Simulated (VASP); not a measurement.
# Y (P4/mmm) in VASP: further runs, part 2 of 2

VASP 6.6.1. The steps go on from the part before.

## (4) Single point, PBE

This run uses another cell than the first one, of 33.88 Å³/atom.

INCAR

```
SYSTEM = Y
PREC     = Accurate       ! precision mode
ENCUT    = 500            ! plane-wave cutoff, eV
EDIFF    = 1E-6           ! SCF threshold, eV
ISMEAR   = 0              ! smearing method
SIGMA    = 0.1            ! smearing width, eV
LREAL    = .False.        ! projectors in reciprocal space
LASPH    = .True.         ! aspherical terms in the spheres
NELM     = 120            ! most SCF steps
ALGO     = Normal         ! electronic algorithm
ISIF     = 2              ! what is computed and relaxed
LWAVE    = .False.        ! write WAVECAR
LCHARG   = .True.         ! write CHGCAR
GGA      = PE             ! functional
LELF     = .True.         ! ELF
LVHAR    = .True.       
NBANDS   = 12             ! bands
GGA_COMPAT= .False.
```

KPOINTS

```
regular mesh
0
Gamma
  6 6 4
  0 0 0
```

POSCAR

```
Y
1.0
    3.3096463870      0.0000000000      0.0000000000
    0.0000000000      3.3096463870      0.0000000000
    0.0000000000      0.0000000000      3.0927666066
Y
1
Direct
    0.5000000000      0.5000000000      0.5000000000
```

Potentials or basis: VASP PAW PBE potentials, release 64 (Y_sv).

The run is started by

```sh
$ cat potpaw_PBE.64/Y_sv/POTCAR > POTCAR
$ mpirun -np 1 vasp_std > vasp.out
```

OUTCAR:

```text
SYSTEM = Y
   PREC = Accurate
   ENCUT = 500
   EDIFF = 1E-6
   ISMEAR = 0
   LREAL = .False.
   LASPH = .True.
   NELM = 120
   ISIF = 2
   GGA = PE

 ion  position               nearest neighbor table
   1  0.500  0.500  0.500-

  LATTYP: Found a simple tetragonal cell.
 ALAT       =     3.3096463870
 C/A-ratio  =     0.9344704071

  Lattice vectors:

 A1 = (   3.3096463870,   0.0000000000,   0.0000000000)
 A2 = (   0.0000000000,   3.3096463870,   0.0000000000)
 A3 = (   0.0000000000,   0.0000000000,   3.0927666066)

Analysis of symmetry for initial positions (statically):
=====================================================================
 Subroutine PRICEL returns:
 Original cell was already a primitive cell.

 Routine SETGRP: Setting up the symmetry group for a
 simple tetragonal supercell.

 Subroutine GETGRP returns: Found 16 space group operations
 (whereof 16 operations were pure point group operations)
 out of a pool of 16 trial point group operations.

The static configuration has the point symmetry D_4h.

Analysis of symmetry for dynamics (positions and initial velocities):
=====================================================================
 Subroutine PRICEL returns:
 Original cell was already a primitive cell.

 Routine SETGRP: Setting up the symmetry group for a
 simple tetragonal supercell.

 Subroutine GETGRP returns: Found 16 space group operations
 (whereof 16 operations were pure point group operations)
 out of a pool of 16 trial point group operations.

The dynamic configuration has the point symmetry D_4h.

 Subroutine INISYM returns: Found 16 space group operations
 (whereof 16 operations are pure point group operations),
 and found     1 'primitive' translations

----------------------------------------------------------------------------------------

                                     Primitive cell

  volume of cell :      33.8774

  direct lattice vectors                    reciprocal lattice vectors
     3.309646387  0.000000000  0.000000000     0.302147083  0.000000000  0.000000000
     0.000000000  3.309646387  0.000000000     0.000000000  0.302147083  0.000000000
     0.000000000  0.000000000  3.092766607     0.000000000  0.000000000  0.323335100

  length of vectors
     3.309646387  3.309646387  3.092766607     0.302147083  0.302147083  0.323335100

  position of ions in fractional coordinates (direct lattice)
     0.500000000  0.500000000  0.500000000

  ion indices of the primitive-cell ions
   primitive index   ion index
                 1           1

----------------------------------------------------------------------------------------

 KPOINTS: regular mesh

Automatic generation of k-mesh.
 Grid dimensions read from file:
 generate k-points for:    6    6    4

 Generating k-lattice:

  Cartesian coordinates                     Fractional coordinates (reciprocal lattice)
     0.050357847  0.000000000  0.000000000     0.166666667  0.000000000  0.000000000
     0.000000000  0.050357847  0.000000000     0.000000000  0.166666667  0.000000000
     0.000000000  0.000000000  0.080833775     0.000000000  0.000000000  0.250000000

  Length of vectors
     0.050357847  0.050357847  0.080833775

  Shift w.r.t. Gamma in fractional coordinates (k-lattice)
     0.000000000  0.000000000  0.000000000

 Subroutine IBZKPT returns following result:
 ===========================================

 Found     30 irreducible k-points:

 Following reciprocal coordinates:
            Coordinates               Weight
  0.000000  0.000000  0.000000      1.000000
  0.166667  0.000000  0.000000      4.000000
  0.333333  0.000000  0.000000      4.000000
  0.500000  0.000000  0.000000      2.000000
  0.166667  0.166667  0.000000      4.000000
  0.333333  0.166667  0.000000      8.000000
[... 16 lines left out ...]
  0.333333  0.000000  0.500000      4.000000
  0.500000  0.000000  0.500000      2.000000
 [... further k-points ...]
   k-points           NKPTS =     30   k-points in BZ     NKDIM =     30   number of bands    NBANDS=     12
   number of dos      NEDOS =    301   number of ions     NIONS =      1
   total plane-waves  NPLWV =  13824
   dimension x,y,z NGX =    24 NGY =   24 NGZ =   24
   dimension x,y,z NGXF=    48 NGYF=   48 NGZF=   48
   ions per type =               1
   NGX,Y,Z   is equivalent  to a cutoff of  12.06, 12.06, 12.90 a.u.
   NGXF,Y,Z  is equivalent  to a cutoff of  24.11, 24.11, 25.80 a.u.
 SYSTEM =  Y
   PREC   = accura    normal or accurate (medium, high low for compatibility)
   ISTART =      0    job   : 0-new  1-cont  2-samecut
   ICHARG =      2    charge: 1-file 2-atom 10-const
   ISPIN  =      1    spin polarized calculation?
   LNONCOLLINEAR =      F non collinear calculations
   LSORBIT =      F    spin-orbit coupling
   LASPH  =      T    aspherical Exc in radial PAW
   ENCUT  =  500.0 eV  36.75 Ry    6.06 a.u.   6.03  6.03  5.64*2*pi/ulx,y,z
   NELM   =    120;   NELMIN=  2; NELMDL= -5     # of ELM steps
   EDIFF  = 0.1E-05   stopping-criterion for ELM
   LREAL  =      F    real-space projection
   EDIFFG = 0.1E-04   stopping-criterion for IOM
   NSW    =      0    number of steps for IOM
   IBRION =     -1    ionic relax: 0-MD 1-quasi-New 2-CG
   NFREE  =      0    steps in history (QN), initial steepest desc. (CG)
   ISIF   =      2    stress and relaxation
   ISYM   =      2    0-nonsym 1-usesym 2-fastsym
   POTIM  = 0.5000    time-step for ionic-motion
   TEBEG  =    0.0;   TEEND  =   0.0 temperature during run
   PSTRESS=    0.0 pullay stress
   NELECT =      11.0000    total number of electrons
   NUPDOWN=      -1.0000    fix difference up-down
   EMIN   =  10.00;   EMAX   =-10.00  energy-range for DOS
   EFERMI =   0.00;   METHOD = LEGACY
   ISMEAR =     0;   SIGMA  =   0.10  broadening in eV -4-tet -1-fermi 0-gaus
   EFERMI_NEDOS =   21; number of points for ismear=-14 and -15
   IALGO  =     38    algorithm
   IMIX   =      4    mixing-type and parameters
     AMIX     =   0.40;   BMIX     =  1.00
     AMIX_MAG =   1.60;   BMIX_MAG =  1.00
  volume/ion in A,a.u.               =      33.88       228.62
  Fermi-wavevector in a.u.,A,eV,Ry     =   1.125215  2.126349 17.226464  1.266109
  Thomas-Fermi vector in A             =   2.261891
   LORBIT       =      0    0 simple, 1 ext, 2 COOP (PROOUT), +10 PAW based schemes
   GGA     = PE    functional components
   LHFCALC =     F    Hartree Fock is set to
   AEXX    =    0.0000 exact exchange contribution
   IVDW    =     0    specifies the selected vdW correction
   LEPSILON=     F    determine dielectric tensor
   LRPA    =     F    only Hartree local field effects (RPA)
 non-spin polarized calculation
 Gauss-broadening in eV      SIGMA  =   0.10
  energy-cutoff  :      500.00
  volume of cell :       33.88
 maximum number of plane-waves:       876
   NGX = 13   NGY = 13   NGZ = 11

 number of electron      11.0000000 magnetization

 Free energy of the ion-electron system (eV)
  ---------------------------------------------------
  ext. energy  EPLUGINS =         0.00000000
  ---------------------------------------------------
  free energy    TOTEN  =        -5.68301709 eV

  energy without entropy =       -5.67091158  energy(sigma->0) =       -5.67696434

 E-fermi :   2.7791     XC(G=0):  -9.2477

 val. band max:        2.7609474636   @ k =   0.3333   0.0000   0.2500
 cond. band min:       2.8087776282   @ k =   0.5000   0.0000   0.0000
 fundamental gap:      0.0478301646
 Fermi energy:         2.7791486046

 k-point     1 :       0.0000    0.0000    0.0000
  band No.  band energies     occupation
      1     -40.1185      2.00000
      2     -19.8319      2.00000
      3     -19.8319      2.00000
      4     -19.5147      2.00000
      5      -1.6512      2.00000
      6       2.1875      2.00000
      7       2.1980      2.00000
      8       7.8042      0.00000
      9       8.4094      0.00000
     10       8.4094      0.00000
     11      12.5992      0.00000
     12      12.5992      0.00000
[... 331 lines left out ...]
 k-point    24 :       0.5000    0.0000    0.5000
  band No.  band energies     occupation
      1     -39.9430      2.00000
      2     -20.5040      2.00000
      3     -20.3064      2.00000
      4     -19.6721      2.00000
      5       0.9194      2.00000
      6       3.1969      0.00000
      7       5.6945      0.00000
      8       6.1908      0.00000
      9       6.6357      0.00000
     10       6.7732      0.00000
     11       9.8777      0.00000
     12      13.5486      0.00000

 [... further k-points ...]

------------------------ aborting loop because EDIFF is reached ----------------------------------------

  FORCE on cell =-STRESS in cart. coord.  units (eV):
  Direction    XX          YY          ZZ          XY          YZ          ZX
  --------------------------------------------------------------------------------------
  -------------------------------------------------------------------------------------
  Total        0.0492195      0.0492195      0.0865354      0.0000000     -0.0000000      0.0000000
  in kB        2.3277567      2.3277567      4.0925523      0.0000000     -0.0000000      0.0000000
  external PRESSURE =       2.9160219 kB  Pullay stress =       0.0000000 kB

 VOLUME and BASIS-vectors are now :
 -----------------------------------------------------------------------------
  energy-cutoff  :      500.00
  volume of cell :       33.88
      direct lattice vectors                 reciprocal lattice vectors
     3.309646387  0.000000000  0.000000000     0.302147083  0.000000000  0.000000000
     0.000000000  3.309646387  0.000000000     0.000000000  0.302147083  0.000000000
     0.000000000  0.000000000  3.092766607     0.000000000  0.000000000  0.323335100

 POSITION                                       TOTAL-FORCE (eV/Angst)
 -----------------------------------------------------------------------------------
      1.65482      1.65482      1.54638         0.000000      0.000000      0.000000
 -----------------------------------------------------------------------------------
    total drift:                                0.000000     -0.000000     -0.000000

  FREE ENERGIE OF THE ION-ELECTRON SYSTEM (eV)
  ---------------------------------------------------
  free  energy   TOTEN  =        -5.6830170875 eV

  energy  without entropy=       -5.6709115841  energy(sigma->0) =       -5.67696434
```

Run time: 13 s. Hardware: 1 thread of Intel Xeon 8481C, shared host; peak memory 0.15 GiB.

What came out:

```
Free energy            : -5.6830 eV
Pressure               : 0.3 GPa
Band gap on the k mesh : zero (an odd number of electrons rules out a gap without spin polarisation)
```

Stress tensor (GPa, compression positive):
```
0.23 0.00 0.00
0.00 0.23 0.00
0.00 0.00 0.41
```

Caveat: the k points lie up to 0.51 Å⁻¹ apart, too coarse for converged energies and pressures of a metal.

## (5) Overview

```csv
task,cell,k mesh,gap on the mesh (eV),pressure (GPa)
single point,"a = 3.298, b = 3.298, c = 3.191 Å, 1 atom",6 × 6 × 6,none,-0.1
relaxation of cell and atoms,"relaxed from a = 3.310, b = 3.310, c = 3.093 Å, 1 atom",6 × 6 × 6,none,-0.1
single point,"a = 3.310, b = 3.310, c = 3.093 Å, 1 atom",6 × 6 × 4,none,0.3
```

Alike in all rows: level PBE; potentials or basis VASP PAW PBE potentials, release 64 (Y_sv); no spin polarisation; cutoff (eV) 500; smearing gaussian 0.1 eV.

Caveats: some runs use coarse meshes.

Total energies depend on the potentials used, so only differences within one code and one set of settings carry meaning.

The gap in the log of VASP goes by the Fermi energy; the results here count the filled bands.